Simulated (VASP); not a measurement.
# Zn (P6_3/mmc) in VASP: single point with PBE

Aim: the single point of Zn with PBE.

Everything below comes from runs of VASP 6.6.1. Logs are shortened: lines on timing, memory, paths and dates and some standing lists are left out, and cuts for length are marked.

### Step 1. The cell of the first run

The structure is hexagonal, space group P6_3/mmc (No. 194). Conventional cell: a = 2.590 Å, b = 2.590 Å, c = 4.915 Å, α = 90.00°, β = 90.00°, γ = 120.00°. Within 3.4 Å of Zn (site symmetry -6m2) lie 12 Zn at 2.59 to 2.88 Å.

### Step 2. Single point, PBE

INCAR reads:

```
PREC = Accurate
ENCUT = 500
EDIFF = 1E-6
ISMEAR = -1
SIGMA = 0.05
LREAL = F
LASPH = T
NELM = 120
ALGO = Normal
ISIF = 2
LWAVE = F
LCHARG = T
GGA = PE
LELF = T
LVHAR = T
NBANDS = 19
GGA_COMPAT = F
```

KPOINTS reads:

```
regular mesh
0
Gamma
  11 11 5
```

POSCAR reads:

```
Zn
1.0
    2.5900760000      0.0000000000      0.0000000000
   -1.2950380000      2.2430720000      0.0000000000
    0.0000000000      0.0000000000      4.9150760000
Zn
2
Direct
    0.3333330000      0.6666670000      0.2500000000
    0.6666670000      0.3333330000      0.7500000000
```

Potentials or basis: VASP PAW PBE potentials, release 64 (Zn).

Run with:

```console
$ cat potpaw_PBE.64/Zn/POTCAR > POTCAR
$ mpirun -np 1 vasp_std > vasp.out
```

OUTCAR:

```text
PREC = Accurate
   ENCUT = 500
   EDIFF = 1E-6
   ISMEAR = -1
   LREAL = F
   LASPH = T
   NELM = 120
   ISIF = 2
   GGA = PE

 ion  position               nearest neighbor table
   1  0.333  0.667  0.250-   2 2.88   2 2.88   2 2.88   2 2.88   2 2.88   2 2.88
   2  0.667  0.333  0.750-   1 2.88   1 2.88   1 2.88   1 2.88   1 2.88   1 2.88

  LATTYP: Found a hexagonal cell.
 ALAT       =     2.5900760000
 C/A-ratio  =     1.8976570572

  Lattice vectors:

 A1 = (   2.5900760000,   0.0000000000,   0.0000000000)
 A2 = (  -1.2950380000,   2.2430720000,   0.0000000000)
 A3 = (   0.0000000000,   0.0000000000,   4.9150760000)

Analysis of symmetry for initial positions (statically):
=====================================================================
 Subroutine PRICEL returns:
 Original cell was already a primitive cell.

 Routine SETGRP: Setting up the symmetry group for a
 hexagonal supercell.

 Subroutine GETGRP returns: Found 24 space group operations
 (whereof 12 operations were pure point group operations)
 out of a pool of 24 trial point group operations.

The static configuration has the point symmetry D_3d.
 The point group associated with its full space group is D_6h.

Analysis of symmetry for dynamics (positions and initial velocities):
=====================================================================
 Subroutine PRICEL returns:
 Original cell was already a primitive cell.

 Routine SETGRP: Setting up the symmetry group for a
 hexagonal supercell.

 Subroutine GETGRP returns: Found 24 space group operations
 (whereof 12 operations were pure point group operations)
 out of a pool of 24 trial point group operations.

The dynamic configuration has the point symmetry D_3d.
 The point group associated with its full space group is D_6h.

 Subroutine INISYM returns: Found 24 space group operations
 (whereof 12 operations are pure point group operations),
 and found     1 'primitive' translations

----------------------------------------------------------------------------------------

                                     Primitive cell

  volume of cell :      28.5552

  direct lattice vectors                    reciprocal lattice vectors
     2.590076000  0.000000000  0.000000000     0.386089057  0.222908583  0.000000000
    -1.295038000  2.243072000  0.000000000     0.000000000  0.445817165  0.000000000
     0.000000000  0.000000000  4.915076000     0.000000000  0.000000000  0.203455654

  length of vectors
     2.590076000  2.590076335  4.915076000     0.445817223  0.445817165  0.203455654

  position of ions in fractional coordinates (direct lattice)
     0.333333000  0.666667000  0.250000000
     0.666667000  0.333333000  0.750000000

  ion indices of the primitive-cell ions
   primitive index   ion index
                 1           1
                 2           2

----------------------------------------------------------------------------------------

 KPOINTS: regular mesh

Automatic generation of k-mesh.
 Grid dimensions read from file:
 generate k-points for:   11   11    5

 Generating k-lattice:

  Cartesian coordinates                     Fractional coordinates (reciprocal lattice)
     0.035099005  0.020264417  0.000000000     0.090909091  0.000000000  0.000000000
     0.000000000  0.040528833  0.000000000     0.000000000  0.090909091  0.000000000
     0.000000000  0.000000000  0.040691131     0.000000000  0.000000000  0.200000000

  Length of vectors
     0.040528838  0.040528833  0.040691131

  Shift w.r.t. Gamma in fractional coordinates (k-lattice)
     0.000000000  0.000000000  0.000000000

 Subroutine IBZKPT returns following result:
 ===========================================

 Found     48 irreducible k-points:

 Following reciprocal coordinates:
            Coordinates               Weight
  0.000000  0.000000  0.000000      1.000000
  0.090909 -0.000000  0.000000      6.000000
  0.181818 -0.000000  0.000000      6.000000
  0.272727 -0.000000  0.000000      6.000000
  0.363636 -0.000000  0.000000      6.000000
  0.454545 -0.000000  0.000000      6.000000
[... 16 lines left out ...]
  0.090909  0.090909  0.200000     12.000000
  0.181818  0.090909  0.200000     24.000000
 [... further k-points ...]
   k-points           NKPTS =     48   k-points in BZ     NKDIM =     48   number of bands    NBANDS=     19
   number of dos      NEDOS =    301   number of ions     NIONS =      2
   total plane-waves  NPLWV =  14400
   dimension x,y,z NGX =    20 NGY =   20 NGZ =   36
   dimension x,y,z NGXF=    40 NGYF=   40 NGZF=   72
   ions per type =               2
   NGX,Y,Z   is equivalent  to a cutoff of  12.84, 12.84, 12.18 a.u.
   NGXF,Y,Z  is equivalent  to a cutoff of  25.67, 25.67, 24.35 a.u.
 SYSTEM =  unknown system
   PREC   = accura    normal or accurate (medium, high low for compatibility)
   ISTART =      0    job   : 0-new  1-cont  2-samecut
   ICHARG =      2    charge: 1-file 2-atom 10-const
   ISPIN  =      1    spin polarized calculation?
   LNONCOLLINEAR =      F non collinear calculations
   LSORBIT =      F    spin-orbit coupling
   LASPH  =      T    aspherical Exc in radial PAW
   ENCUT  =  500.0 eV  36.75 Ry    6.06 a.u.   4.72  4.72  8.96*2*pi/ulx,y,z
   NELM   =    120;   NELMIN=  2; NELMDL= -5     # of ELM steps
   EDIFF  = 0.1E-05   stopping-criterion for ELM
   LREAL  =      F    real-space projection
   EDIFFG = 0.1E-04   stopping-criterion for IOM
   NSW    =      0    number of steps for IOM
   IBRION =     -1    ionic relax: 0-MD 1-quasi-New 2-CG
   NFREE  =      0    steps in history (QN), initial steepest desc. (CG)
   ISIF   =      2    stress and relaxation
   ISYM   =      2    0-nonsym 1-usesym 2-fastsym
   POTIM  = 0.5000    time-step for ionic-motion
   TEBEG  =    0.0;   TEEND  =   0.0 temperature during run
   PSTRESS=    0.0 pullay stress
   NELECT =      24.0000    total number of electrons
   NUPDOWN=      -1.0000    fix difference up-down
   EMIN   =  10.00;   EMAX   =-10.00  energy-range for DOS
   EFERMI =   0.00;   METHOD = LEGACY
   ISMEAR =    -1;   SIGMA  =   0.05  broadening in eV -4-tet -1-fermi 0-gaus
   EFERMI_NEDOS =   21; number of points for ismear=-14 and -15
   IALGO  =     38    algorithm
   IMIX   =      4    mixing-type and parameters
     AMIX     =   0.40;   BMIX     =  1.00
     AMIX_MAG =   1.60;   BMIX_MAG =  1.00
  volume/ion in A,a.u.               =      14.28        96.35
  Fermi-wavevector in a.u.,A,eV,Ry     =   1.544958  2.919547 32.475668  2.386894
  Thomas-Fermi vector in A             =   2.650405
   LORBIT       =      0    0 simple, 1 ext, 2 COOP (PROOUT), +10 PAW based schemes
   GGA     = PE    functional components
   LHFCALC =     F    Hartree Fock is set to
   AEXX    =    0.0000 exact exchange contribution
   IVDW    =     0    specifies the selected vdW correction
   LEPSILON=     F    determine dielectric tensor
   LRPA    =     F    only Hartree local field effects (RPA)
 non-spin polarized calculation
  energy-cutoff  :      500.00
  volume of cell :       28.56
 maximum number of plane-waves:       738
 NGX is ok and might be reduce to    20

 number of electron      23.9999997 magnetization

 Free energy of the ion-electron system (eV)
  ---------------------------------------------------
  ext. energy  EPLUGINS =         0.00000000
  ---------------------------------------------------
  free energy    TOTEN  =        -2.15420239 eV

  energy without entropy =       -2.15044372  energy(sigma->0) =       -2.15232306

 E-fermi :   3.5674     XC(G=0): -11.8806

 val. band max:        3.5431860403   @ k =   0.0909   0.0909   0.2000
 cond. band min:       3.7019597209   @ k =   0.3636   0.2727   0.4000
 fundamental gap:      0.1587736806
 Fermi energy:         3.5673846033

 k-point     1 :       0.0000    0.0000    0.0000
  band No.  band energies     occupation
      1      -7.3480      2.00000
      2      -5.3907      2.00000
      3      -4.5810      2.00000
      4      -4.2934      2.00000
      5      -4.2934      2.00000
      6      -4.2424      2.00000
[... 11 lines left out ...]
     18      23.6192      0.00000
     19      23.9297      0.00000

 k-point     2 :       0.0909   -0.0000    0.0000
  band No.  band energies     occupation
      1      -7.0883      2.00000
      2      -5.2687      2.00000
      3      -4.5505      2.00000
      4      -4.3226      2.00000
      5      -4.2717      2.00000
      6      -4.2278      2.00000
[... 11 lines left out ...]
     18      22.1683      0.00000
     19      24.4331      0.00000

 k-point     3 :       0.1818   -0.0000    0.0000
  band No.  band energies     occupation
      1      -6.3441      2.00000
      2      -5.0019      2.00000
      3      -4.5035      2.00000
      4      -4.3808      2.00000
      5      -4.2465      2.00000
      6      -4.2012      2.00000
[... 11 lines left out ...]
     18      20.5673      0.00000
     19      20.8670      0.00000

 k-point     4 :       0.2727   -0.0000    0.0000
  band No.  band energies     occupation
      1      -5.3941      2.00000
      2      -4.9168      2.00000
      3      -4.5174      2.00000
      4      -4.4024      2.00000
      5      -4.2786      2.00000
      6      -4.1093      2.00000
[... 11 lines left out ...]
     18      19.7327      0.00000
     19      20.0373      0.00000

 k-point     5 :       0.3636   -0.0000    0.0000
  band No.  band energies     occupation
      1      -5.0974      2.00000
      2      -4.9997      2.00000
      3      -4.7353      2.00000
      4      -4.2435      2.00000
      5      -4.2359      2.00000
      6      -4.0562      2.00000
[... 11 lines left out ...]
     18      19.1365      0.00000
     19      20.6615      0.00000
[... 334 lines left out ...]
      2      -5.0105      2.00000
      3      -4.7123      2.00000
      4      -4.4756      2.00000
      5      -4.0959      2.00000
      6      -4.0207      2.00000
[... 11 lines left out ...]
     18      18.5382      0.00000
     19      19.4990      0.00000

 k-point    22 :       0.4545   -0.0000    0.2000
  band No.  band energies     occupation
      1      -5.1265      2.00000
      2      -5.1009      2.00000
      3      -4.7979      2.00000
      4      -4.5028      2.00000
      5      -4.0525      2.00000
      6      -4.0198      2.00000
[... 11 lines left out ...]
     18      18.8522      0.00000
     19      18.8948      0.00000

 k-point    23 :       0.0909    0.0909    0.2000
  band No.  band energies     occupation
      1      -6.3547      2.00000
      2      -5.0702      2.00000
      3      -4.5116      2.00000
      4      -4.3837      2.00000
      5      -4.3573      2.00000
      6      -4.1227      2.00000
[... 11 lines left out ...]
     18      20.4324      0.00000
     19      23.9178      0.00000

 k-point    24 :       0.1818    0.0909    0.2000
  band No.  band energies     occupation
      1      -5.5001      2.00000
      2      -4.8162      2.00000
      3      -4.5048      2.00000
      4      -4.4685      2.00000
      5      -4.4103      2.00000
      6      -4.2691      2.00000
[... 11 lines left out ...]
     18      18.6523      0.00000
     19      21.3412      0.00000

 [... further k-points ...]
[... 5 lines left out ...]
  --------------------------------------------------------------------------------------
  -------------------------------------------------------------------------------------
  Total        1.4902736      1.4902741      0.4290001     -0.0000000      0.0000000      0.0000000
  in kB       83.6162403     83.6162691     24.0703257     -0.0000000      0.0000000      0.0000000
  external PRESSURE =      63.7676117 kB  Pullay stress =       0.0000000 kB

 VOLUME and BASIS-vectors are now :
 -----------------------------------------------------------------------------
  energy-cutoff  :      500.00
  volume of cell :       28.56
      direct lattice vectors                 reciprocal lattice vectors
     2.590076000  0.000000000  0.000000000     0.386089057  0.222908583  0.000000000
    -1.295038000  2.243072000  0.000000000     0.000000000  0.445817165  0.000000000
     0.000000000  0.000000000  4.915076000     0.000000000  0.000000000  0.203455654

 POSITION                                       TOTAL-FORCE (eV/Angst)
 -----------------------------------------------------------------------------------
     -0.00000      1.49538      1.22877        -0.000000      0.000000      0.000000
      1.29504      0.74769      3.68631         0.000000     -0.000000      0.000000
 -----------------------------------------------------------------------------------
    total drift:                               -0.000055      0.000032      0.000003

  FREE ENERGIE OF THE ION-ELECTRON SYSTEM (eV)
  ---------------------------------------------------
  free  energy   TOTEN  =        -2.1542023923 eV

  energy  without entropy=       -2.1504437248  energy(sigma->0) =       -2.15232306
```

It took 14 s on 1 thread of Intel Xeon 8481C, shared host; peak memory 0.15 GiB.

Results:

```yaml
Free_energy: -2.1542 eV
Pressure: 6.4 GPa
Band_gap_on_the_k_mesh: zero (bands 12 and 13 overlap by 5.02 eV)
```

Levels at points of the mesh, in eV from the Fermi level:
```tsv
k point	band 9	band 10	band 11	band 12	band 13	band 14	band 15	band 16
(0.00, 0.00, 0.00)	-7.40	-7.19	-7.19	-4.05	-3.24	13.45	17.31	18.77
```

Caveat: the stress differs along the axes, from 2 to 8 GPa.

The gap in the log of VASP goes by the Fermi energy; the results here count the filled bands.